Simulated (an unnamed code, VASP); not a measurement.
**GePt in VASP and in the unnamed code**

INCAR

```
ALGO = Normal
EDIFF = 1E-7
EDIFFG = -0.05
ENCUT = 500
GGA = PE
GGA_COMPAT = F
IBRION = 2
ISIF = 3
ISMEAR = 0
LASPH = T
LCHARG = F
LREAL = F
LWAVE = F
NELM = 120
NELMIN = 4
NSW = 80
PREC = Accurate
SIGMA = 0.1
```

Contents of KPOINTS:

```
k-points
0
Gamma
  8 8 6
```

File POSCAR:

```
GePt
1.0
    2.7985563457      0.0000000000      0.0000000000
    0.0000000000      2.7985563457      0.0000000000
    0.0000000000      0.0000000000      3.3437547080
Ge Pt
1 1
Direct
    0.0000000000      0.0000000000      0.0000000000
    0.5000000000      0.5000000000      0.5000000000
```

Input for the unnamed code:

```yaml
crystal:
  lattice:
    - [2.7985563457, 0.0, 0.0]
    - [0.0, 2.7985563457, 0.0]
    - [0.0, 0.0, 3.343754708]
  atoms:
    - { symbol: Ge, position: [0.0, 0.0, 0.0] }
    - { symbol: Pt, position: [0.5, 0.5, 0.5] }
basis:
  ecutwfc: 420
kpoints:
  mp_grid: { grid: [8, 8, 6] }
hamiltonian:
  xc: pbe
scf:
  occupations: { method: gaussian, width: 0.1 }
output:
  forces: true
  stress: true
  eigenvalues: true
relax:
  adjacent_minimum: "off"
  f_tol: 0.05
  max_steps: 60
  cell: { stress_tol: 0.5 }
```

Alike in both runs: task relaxation of cell and atoms; functional PBE; k mesh 8 × 8 × 6; occupations gaussian, width 0.1 eV; no spin polarisation.

```csv
,VASP,unnamed code
version,VASP 6.6.1,unnamed code
potentials or method,"VASP PAW PBE potentials, release 64 (Ge_d, Pt), cutoff 500 eV","scalar-relativistic, plane waves, PAW"
valence electrons in the cell,24,32
```

```csv
,VASP,unnamed code,unnamed code less VASP
"gap on the k mesh at the Fermi level, each at its own relaxed structure (eV)",none,none,-
relaxed volume (Å³/atom),16.19,16.22,+0.022
relaxed cell length with the largest relative difference (Å),3.173,3.161,-0.0126
```

A gap of «none» marks a metal or a gap that the smearing closes. VASP's potentials hold 24 valence electrons a cell and the unnamed code's 32, so a difference there can come from the potentials and not from the codes.

Spin-orbit coupling is off throughout. Noted on VASP's run: the volume moved by over 15 %.

Run times:

|  | VASP | unnamed code |
| --- | --- | --- |
| wall time | not given | 29 s |
| run on | 1 core | 1 thread |
| processor | Intel Xeon 6975P-C | not recorded |
| launch command | `mpirun -np 1 vasp_std > vasp.out` | `dft run input.yaml --threads 1 --pin off --max-ram 1331MiB --backend cpu --events-out ev --progress --plain --runs-dir out` |

Each run was timed once on a host shared with other jobs, which can slow it. The unnamed code's time covers its whole relaxation, of 12 steps. The unnamed code was a development build.
